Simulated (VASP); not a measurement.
Write the native input for VASP 6.6.1 that does the following.

```yaml
Task: relaxation of shape and atoms at fixed volume
Functional: PBE
Potentials_or_basis: VASP PAW PBE potentials, release 64 (Si)
Cutoff: 600 eV
k_mesh: 18 × 18 × 18
Occupations: fermi-dirac, width 0.1 eV
Spin: no spin polarisation
Dipole_correction: no
Further_INCAR_settings: ALGO = Normal; EDIFF = 1e-06; IBRION = 2; EDIFFG = -0.005; NSW = 50; ISIF = 4
```

The structure of Si lies in POSCAR:

```
Si
1.0
   -2.3083737047      2.3083737047      1.2681071607
    2.3083737047     -2.3083737047      1.2681071607
    2.3083737047      2.3083737047     -1.2681071607
Si
2
Direct
   -0.3750000000     -0.1250000000     -0.2500000000
    0.3750000000      0.1250000000      0.2500000000
```

One way to write it, as run:

INCAR

```
SYSTEM = Si
ALGO     = Normal         ! electronic algorithm
EDIFF    = 1E-6           ! SCF threshold, eV
EDIFFG   = -0.005         ! ionic threshold
ENCUT    = 600            ! plane-wave cutoff, eV
GGA      = PE             ! functional
IBRION   = 2              ! ionic algorithm
ISIF     = 4              ! what is computed and relaxed
ISMEAR   = -1             ! smearing method
LASPH    = .True.         ! aspherical terms in the spheres
LCHARG   = .False.        ! write CHGCAR
LREAL    = .False.        ! projectors in reciprocal space
LWAVE    = .False.        ! write WAVECAR
NELM     = 100            ! most SCF steps
NSW      = 50             ! ionic steps
PREC     = Accurate       ! precision mode
SIGMA    = 0.1            ! smearing width, eV
```

KPOINTS

```
k-points
0
Gamma
  18 18 18
  0 0 0
```

Potentials or basis: VASP PAW PBE potentials, release 64 (Si).

Command:

```bash
$ cat potpaw_PBE.64/Si/POTCAR > POTCAR
$ mpirun -np 1 vasp_std > vasp.out
```

Results of the run:

```
Energy gained by relaxing : 0.7 meV/atom
Ionic steps               : 3
Pressure after relaxing   : 18.1 GPa
Band gap on the k mesh    : zero (bands 4 and 5 overlap by 7.12 eV)
```

Run time: 2.1 min on 1 thread of Intel(R) Xeon(R) 6975P-C (Granite Rapids) (shared host), peak memory 0.23 GiB.
